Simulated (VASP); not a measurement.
# Ti3SiPd (P4mm) in VASP: notebook

Ti3SiPd is run at these levels: PBE; tasks: single point, relaxation of cell and atoms.

Everything below comes from runs of VASP 6.6.1. Logs are shortened: lines on timing, memory, paths and dates and some standing lists are left out, and cuts for length are marked.

## (1) The cell of the first run

It takes space group P4mm (No. 99, tetragonal). Conventional cell: a = 4.507 Å, b = 4.507 Å, c = 4.899 Å, α = 90.00°, β = 90.00°, γ = 90.00°. Within 3.2 Å of Ti (site symmetry 2mm) lie 2 Si at 2.40 Å and 2 Pd at 2.77 Å and 6 Ti at 2.80 to 3.19 Å. Ti (site symmetry 4mm) has 2 Si at 2.41 to 2.49 Å and 4 Ti at 2.80 Å and 4 Pd at 3.19 Å within 3.2 Å. Within 3.2 Å of Si (site symmetry 4mm) lie 6 Ti at 2.40 to 2.49 Å. Pd (site symmetry 4mm) has 8 Ti at 2.77 to 3.19 Å within 3.7 Å.

The cell was generated, and may not be a known phase.

## (2) Single point, PBE

Contents of INCAR:

```
SYSTEM = Ti3SiPd
ALGO = Normal
EDIFF = 1E-6
ENCUT = 500
GGA = PE
GGA_COMPAT = .False.
ISIF = 2
ISMEAR = 0
LASPH = .True.
LCHARG = .True.
LELF = .True.
LREAL = .False.
LVHAR = .True.
LWAVE = .False.
NBANDS = 33
NELM = 120
PREC = Accurate
SIGMA = 0.1
```

Contents of KPOINTS:

```
k-points
0
Gamma
  4 4 4
  0 0 0
```

Contents of POSCAR:

```
Ti3SiPd
1.0
    4.5066926122      0.0000000000      0.0000000000
    0.0000000000      4.5066926122      0.0000000000
    0.0000000000      0.0000000000      4.8992114180
Ti Si Pd
3 1 1
Direct
    0.5000000000      0.0000000000      0.3788806895
    0.0000000000      0.5000000000      0.3788806895
    0.5000000000      0.5000000000      0.7169285430
    0.5000000000      0.5000000000      0.2083189015
    0.0000000000      0.0000000000      0.7076877765
```

Potentials or basis: VASP PAW PBE potentials, release 64 (Ti_sv, Si, Pd).

On the command line:

```sh
$ cat potpaw_PBE.64/Ti_sv/POTCAR potpaw_PBE.64/Si/POTCAR potpaw_PBE.64/Pd/POTCAR > POTCAR
$ mpirun -np 1 vasp_std > vasp.out
```

OUTCAR:

```text
SYSTEM = Ti3SiPd
   EDIFF = 1E-6
   ENCUT = 500
   GGA = PE
   ISIF = 2
   ISMEAR = 0
   LASPH = .True.
   LREAL = .False.
   NELM = 120
   PREC = Accurate

 ion  position               nearest neighbor table
   1  0.500  0.000  0.379-   4 2.40   4 2.40   5 2.77   5 2.77   3 2.80   3 2.80
   2  0.000  0.500  0.379-   4 2.40   4 2.40   5 2.77   5 2.77   3 2.80   3 2.80
   3  0.500  0.500  0.717-   4 2.41   4 2.49   1 2.80   2 2.80   1 2.80   2 2.80
   4  0.500  0.500  0.208-   1 2.40   2 2.40   1 2.40   2 2.40   3 2.41   3 2.49
   5  0.000  0.000  0.708-   1 2.77   2 2.77   2 2.77   1 2.77

  LATTYP: Found a simple tetragonal cell.
 ALAT       =     4.5066926122
 C/A-ratio  =     1.0870968667

  Lattice vectors:

 A1 = (   4.5066926122,   0.0000000000,   0.0000000000)
 A2 = (   0.0000000000,   4.5066926122,   0.0000000000)
 A3 = (   0.0000000000,   0.0000000000,   4.8992114180)

Analysis of symmetry for initial positions (statically):
=====================================================================
 Subroutine PRICEL returns:
 Original cell was already a primitive cell.

 Routine SETGRP: Setting up the symmetry group for a
 simple tetragonal supercell.

 Subroutine GETGRP returns: Found  8 space group operations
 (whereof  8 operations were pure point group operations)
 out of a pool of 16 trial point group operations.

The static configuration has the point symmetry C_4v.

Analysis of symmetry for dynamics (positions and initial velocities):
=====================================================================
 Subroutine PRICEL returns:
 Original cell was already a primitive cell.

 Routine SETGRP: Setting up the symmetry group for a
 simple tetragonal supercell.

 Subroutine GETGRP returns: Found  8 space group operations
 (whereof  8 operations were pure point group operations)
 out of a pool of 16 trial point group operations.

The dynamic configuration has the point symmetry C_4v.

 Subroutine INISYM returns: Found  8 space group operations
 (whereof  8 operations are pure point group operations),
 and found     1 'primitive' translations

----------------------------------------------------------------------------------------

                                     Primitive cell

  volume of cell :      99.5043

  direct lattice vectors                    reciprocal lattice vectors
     4.506692612  0.000000000  0.000000000     0.221892214  0.000000000  0.000000000
     0.000000000  4.506692612  0.000000000     0.000000000  0.221892214  0.000000000
     0.000000000  0.000000000  4.899211418     0.000000000  0.000000000  0.204114482

  length of vectors
     4.506692612  4.506692612  4.899211418     0.221892214  0.221892214  0.204114482

  position of ions in fractional coordinates (direct lattice)
     0.500000000  0.000000000  0.378880690
     0.000000000  0.500000000  0.378880690
     0.500000000  0.500000000  0.716928543
     0.500000000  0.500000000  0.208318902
     0.000000000  0.000000000  0.707687777

  ion indices of the primitive-cell ions
   primitive index   ion index
                 1           1
                 2           2
                 3           3
                 4           4
                 5           5

----------------------------------------------------------------------------------------

 KPOINTS: k-points

Automatic generation of k-mesh.
 Grid dimensions read from file:
 generate k-points for:    4    4    4

 Generating k-lattice:

  Cartesian coordinates                     Fractional coordinates (reciprocal lattice)
     0.055473053  0.000000000  0.000000000     0.250000000  0.000000000  0.000000000
     0.000000000  0.055473053  0.000000000     0.000000000  0.250000000  0.000000000
     0.000000000  0.000000000  0.051028620     0.000000000  0.000000000  0.250000000

  Length of vectors
     0.055473053  0.055473053  0.051028620

  Shift w.r.t. Gamma in fractional coordinates (k-lattice)
     0.000000000  0.000000000  0.000000000

 Subroutine IBZKPT returns following result:
 ===========================================

 Found     18 irreducible k-points:

 Following reciprocal coordinates:
            Coordinates               Weight
  0.000000  0.000000  0.000000      1.000000
  0.250000  0.000000  0.000000      4.000000
  0.500000  0.000000  0.000000      2.000000
  0.250000  0.250000  0.000000      4.000000
  0.500000  0.250000  0.000000      4.000000
  0.500000  0.500000  0.000000      1.000000
[... 10 lines left out ...]
  0.500000  0.250000  0.500000      4.000000
  0.500000  0.500000  0.500000      1.000000
   k-points           NKPTS =     18   k-points in BZ     NKDIM =     18   number of bands    NBANDS=     33
   number of dos      NEDOS =    301   number of ions     NIONS =      5
   total plane-waves  NPLWV =  46656
   dimension x,y,z NGX =    36 NGY =   36 NGZ =   36
   dimension x,y,z NGXF=    72 NGYF=   72 NGZF=   72
   ions per type =               3   1   1
   NGX,Y,Z   is equivalent  to a cutoff of  13.28, 13.28, 12.22 a.u.
   NGXF,Y,Z  is equivalent  to a cutoff of  26.56, 26.56, 24.43 a.u.
 SYSTEM =  Ti3SiPd
   PREC   = accura    normal or accurate (medium, high low for compatibility)
   ISTART =      0    job   : 0-new  1-cont  2-samecut
   ICHARG =      2    charge: 1-file 2-atom 10-const
   ISPIN  =      1    spin polarized calculation?
   LNONCOLLINEAR =      F non collinear calculations
   LSORBIT =      F    spin-orbit coupling
   LASPH  =      T    aspherical Exc in radial PAW
   ENCUT  =  500.0 eV  36.75 Ry    6.06 a.u.   8.22  8.22  8.93*2*pi/ulx,y,z
   NELM   =    120;   NELMIN=  2; NELMDL= -5     # of ELM steps
   EDIFF  = 0.1E-05   stopping-criterion for ELM
   LREAL  =      F    real-space projection
   EDIFFG = 0.1E-04   stopping-criterion for IOM
   NSW    =      0    number of steps for IOM
   IBRION =     -1    ionic relax: 0-MD 1-quasi-New 2-CG
   NFREE  =      0    steps in history (QN), initial steepest desc. (CG)
   ISIF   =      2    stress and relaxation
   ISYM   =      2    0-nonsym 1-usesym 2-fastsym
   POTIM  = 0.5000    time-step for ionic-motion
   TEBEG  =    0.0;   TEEND  =   0.0 temperature during run
   PSTRESS=    0.0 pullay stress
   NELECT =      50.0000    total number of electrons
   NUPDOWN=      -1.0000    fix difference up-down
   EMIN   =  10.00;   EMAX   =-10.00  energy-range for DOS
   EFERMI =   0.00;   METHOD = LEGACY
   ISMEAR =     0;   SIGMA  =   0.10  broadening in eV -4-tet -1-fermi 0-gaus
   EFERMI_NEDOS =   21; number of points for ismear=-14 and -15
   IALGO  =     38    algorithm
   IMIX   =      4    mixing-type and parameters
     AMIX     =   0.40;   BMIX     =  1.00
     AMIX_MAG =   1.60;   BMIX_MAG =  1.00
  volume/ion in A,a.u.               =      19.90       134.30
  Fermi-wavevector in a.u.,A,eV,Ry     =   1.301520  2.459516 23.047644  1.693954
  Thomas-Fermi vector in A             =   2.432648
   LORBIT       =      0    0 simple, 1 ext, 2 COOP (PROOUT), +10 PAW based schemes
   GGA     = PE    functional components
   LHFCALC =     F    Hartree Fock is set to
   AEXX    =    0.0000 exact exchange contribution
   IVDW    =     0    specifies the selected vdW correction
   LEPSILON=     F    determine dielectric tensor
   LRPA    =     F    only Hartree local field effects (RPA)
 non-spin polarized calculation
 Gauss-broadening in eV      SIGMA  =   0.10
  energy-cutoff  :      500.00
  volume of cell :       99.50
 maximum number of plane-waves:      2557
 NGX is ok and might be reduce to    36

 number of electron      49.9999992 magnetization

 Free energy of the ion-electron system (eV)
  ---------------------------------------------------
  ext. energy  EPLUGINS =         0.00000000
  ---------------------------------------------------
  free energy    TOTEN  =       -33.26100870 eV

  energy without entropy =      -33.22263454  energy(sigma->0) =      -33.24182162

 E-fermi :   6.3594     XC(G=0): -10.5338

 val. band max:        6.3583549691   @ k =   0.5000   0.5000   0.5000
 cond. band min:       6.3980323503   @ k =   0.5000   0.2500   0.2500
 fundamental gap:      0.0396773812
 Fermi energy:         6.3593578512

 k-point     1 :       0.0000    0.0000    0.0000
  band No.  band energies     occupation
      1     -50.6292      2.00000
      2     -50.5830      2.00000
      3     -50.5033      2.00000
      4     -27.0429      2.00000
      5     -26.9866      2.00000
      6     -26.9866      2.00000
[... 25 lines left out ...]
     32       8.5847      0.00000
     33       8.5890      0.00000

 k-point     2 :       0.2500    0.0000    0.0000
  band No.  band energies     occupation
      1     -50.6213      2.00000
      2     -50.5872      2.00000
      3     -50.5068      2.00000
      4     -27.0590      2.00000
      5     -27.0130      2.00000
      6     -26.9713      2.00000
[... 25 lines left out ...]
     32       8.4296      0.00000
     33       8.5617      0.00000

 k-point     3 :       0.5000    0.0000    0.0000
  band No.  band energies     occupation
      1     -50.6083      2.00000
      2     -50.5965      2.00000
      3     -50.5104      2.00000
      4     -27.0729      2.00000
      5     -27.0169      2.00000
      6     -26.9503      2.00000
[... 25 lines left out ...]
     32       8.2233      0.00000
     33       8.5870      0.00000

 k-point     4 :       0.2500    0.2500    0.0000
  band No.  band energies     occupation
      1     -50.6143      2.00000
      2     -50.5897      2.00000
      3     -50.5112      2.00000
      4     -27.0622      2.00000
      5     -27.0427      2.00000
      6     -26.9603      2.00000
[... 457 lines left out ...]
     32       8.2959      0.00000
     33       8.3137      0.00000

 k-point    17 :       0.5000    0.2500    0.5000
  band No.  band energies     occupation
      1     -50.6024      2.00000
      2     -50.5964      2.00000
      3     -50.5160      2.00000
      4     -27.0786      2.00000
      5     -27.0539      2.00000
      6     -26.9408      2.00000
[... 25 lines left out ...]
     32       8.2470      0.00000
     33       8.6179      0.00000

 k-point    18 :       0.5000    0.5000    0.5000
  band No.  band energies     occupation
      1     -50.5963      2.00000
      2     -50.5963      2.00000
      3     -50.5220      2.00000
      4     -27.0775      2.00000
      5     -27.0775      2.00000
      6     -26.9636      2.00000
[... 25 lines left out ...]
     32       8.4594      0.00000
     33       8.5709      0.00000

------------------------ aborting loop because EDIFF is reached ----------------------------------------

  FORCE on cell =-STRESS in cart. coord.  units (eV):
  Direction    XX          YY          ZZ          XY          YZ          ZX
  --------------------------------------------------------------------------------------
  -------------------------------------------------------------------------------------
  Total       -0.0920159     -0.0920159      0.2534680      0.0000000      0.0000000      0.0000000
  in kB       -1.4816017     -1.4816017      4.0812362      0.0000000      0.0000000      0.0000000
  external PRESSURE =       0.3726776 kB  Pullay stress =       0.0000000 kB

 VOLUME and BASIS-vectors are now :
 -----------------------------------------------------------------------------
  energy-cutoff  :      500.00
  volume of cell :       99.50
      direct lattice vectors                 reciprocal lattice vectors
     4.506692612  0.000000000  0.000000000     0.221892214  0.000000000  0.000000000
     0.000000000  4.506692612  0.000000000     0.000000000  0.221892214  0.000000000
     0.000000000  0.000000000  4.899211418     0.000000000  0.000000000  0.204114482

 POSITION                                       TOTAL-FORCE (eV/Angst)
 -----------------------------------------------------------------------------------
      2.25335      0.00000      1.85622         0.000000      0.000000     -0.043705
      0.00000      2.25335      1.85622         0.000000      0.000000     -0.043705
      2.25335      2.25335      3.51238         0.000000     -0.000000      0.046929
      2.25335      2.25335      1.02060         0.000000      0.000000      0.034627
      0.00000      0.00000      3.46711         0.000000     -0.000000      0.005853
 -----------------------------------------------------------------------------------
    total drift:                                0.000000      0.000000     -0.000174

  FREE ENERGIE OF THE ION-ELECTRON SYSTEM (eV)
  ---------------------------------------------------
  free  energy   TOTEN  =       -33.2610086953 eV

  energy  without entropy=      -33.2226345351  energy(sigma->0) =      -33.24182162
```

It took 2.2 min on 1 thread of Intel Xeon 8481C, shared host; peak memory 0.23 GiB.

What came out:

| Quantity | Value |
| --- | --- |
| Free energy | -33.2610 eV |
| Pressure | 0.0 GPa |
| Largest force | 0.047 eV/Å |
| Band gap on the k mesh | zero (bands 25 and 26 overlap by 0.52 eV) |

Forces in eV/Å, atoms in the order of the input:
```
Ti   0.000  0.000 -0.044
Ti   0.000  0.000 -0.044
Ti   0.000  0.000  0.047
Si   0.000  0.000  0.035
Pd   0.000  0.000  0.006
```

Levels at points of the mesh, in eV from the Fermi level:
```csv
k point,band 22,band 23,band 24,band 25,band 26,band 27,band 28,band 29
"(0.00, 0.00, 0.00)",-1.35,-0.37,0.07,0.07,0.16,0.47,1.36,1.36
"(0.50, 0.00, 0.00)",-1.28,-1.14,-0.65,-0.50,-0.35,0.32,0.80,0.87
"(0.50, 0.50, 0.00)",-0.91,-0.64,-0.64,0.18,0.39,0.84,0.84,1.01
"(0.00, 0.00, 0.50)",-1.55,-0.45,-0.36,-0.08,-0.08,0.49,1.28,1.28
"(0.50, 0.00, 0.50)",-1.90,-0.89,-0.27,-0.14,0.12,0.18,0.42,1.06
"(0.50, 0.50, 0.50)",-1.97,-0.16,-0.16,0.00,0.21,0.69,0.79,0.79
```

## (3) Relaxation of cell and atoms, PBE

Contents of INCAR:

```
PREC = Accurate
ENCUT = 500
EDIFF = 1E-7
ISMEAR = 0
SIGMA = 0.1
LREAL = False
LASPH = True
NELM = 120
ALGO = Normal
ISIF = 3
LWAVE = False
LCHARG = False
GGA = PE
IBRION = 2
NSW = 100
EDIFFG = -0.01
GGA_COMPAT = False
NELMIN = 4
```

Contents of KPOINTS:

```
Automatic mesh
0
Gamma
  8 8 6
```

POSCAR is that of step 2.

Potentials or basis: VASP PAW PBE potentials, release 64 (Ti_sv, Si, Pd).

On the command line:

```sh
$ cat potpaw_PBE.64/Ti_sv/POTCAR potpaw_PBE.64/Si/POTCAR potpaw_PBE.64/Pd/POTCAR > POTCAR
$ mpirun -np 1 vasp_std > vasp.out
```

Wall time 25 min (1 thread of Oxide Virtual Turin-like, shared host); peak memory 0.29 GiB.

Results (log left out):

| Quantity | Value |
| --- | --- |
| Free energy | -33.2898 eV |
| Relaxed volume | 19.92 Å³/atom |
| Relaxed cell | a = 4.497 Å, b = 4.497 Å, c = 4.925 Å, α = 90.00°, β = 90.00°, γ = 90.00° |
| Space group after relaxing (to 0.1 Å) | P4mm (No. 99) |
| Energy gained by relaxing | 0.2 meV/atom |
| Ionic steps | 9 |
| Pressure after relaxing | 0.0 GPa |
| Band gap on the k mesh | zero (bands 25 and 26 overlap by 0.59 eV) |

Forces on the atoms (eV/Å):
```
Ti   0.000  0.000 -0.001
Ti   0.000  0.000 -0.001
Ti   0.000  0.000 -0.002
Si   0.000  0.000  0.000
Pd   0.000  0.000  0.003
```

The path:
```csv
step,energy change (eV),largest force (eV/Å),pressure (GPa),volume (Å³)
1,0.0000,0.0430,-0.06,99.50
2,-0.0008,0.0345,0.08,99.40
3,-0.0008,0.0385,0.10,99.38
4,-0.0009,0.0224,-0.06,99.55
5,-0.0009,0.0202,-0.02,99.51
6,-0.0009,0.0140,0.00,99.50
7,-0.0010,0.0237,0.05,99.48
8,-0.0010,0.0158,0.04,99.53
9,-0.0010,0.0027,0.00,99.61
```

Final structure:
```cif
data_structure
_symmetry_space_group_name_H-M 'P 1'
_symmetry_Int_Tables_number 1
_cell_length_a 4.4970
_cell_length_b 4.4970
_cell_length_c 4.9254
_cell_angle_alpha 90.000
_cell_angle_beta 90.000
_cell_angle_gamma 90.000
_cell_volume 99.61
loop_
_atom_site_label
_atom_site_type_symbol
_atom_site_fract_x
_atom_site_fract_y
_atom_site_fract_z
_atom_site_occupancy
Ti1 Ti 0.50000 0.00000 0.37955 1
Ti2 Ti 0.00000 0.50000 0.37955 1
Ti3 Ti 0.50000 0.50000 0.71724 1
Si1 Si 0.50000 0.50000 0.20815 1
Pd1 Pd 0.00000 0.00000 0.70620 1
```

Levels at points of the mesh, in eV from the Fermi level:
| k point | band 23 | band 24 | band 25 | band 26 | band 27 | band 28 |
| --- | --- | --- | --- | --- | --- | --- |
| (0.00, 0.00, 0.00) | -0.36 | 0.10 | 0.10 | 0.18 | 0.47 | 1.37 |
| (0.50, 0.00, 0.00) | -1.12 | -0.64 | -0.48 | -0.33 | 0.32 | 0.80 |
| (0.50, 0.50, 0.00) | -0.61 | -0.61 | 0.18 | 0.41 | 0.85 | 0.85 |
| (0.00, 0.00, 0.50) | -0.44 | -0.34 | -0.06 | -0.06 | 0.51 | 1.30 |
| (0.50, 0.00, 0.50) | -0.89 | -0.26 | -0.12 | 0.13 | 0.20 | 0.43 |
| (0.50, 0.50, 0.50) | -0.15 | -0.15 | 0.01 | 0.23 | 0.71 | 0.80 |

The gap in the log of VASP goes by the Fermi energy; the results here count the filled bands.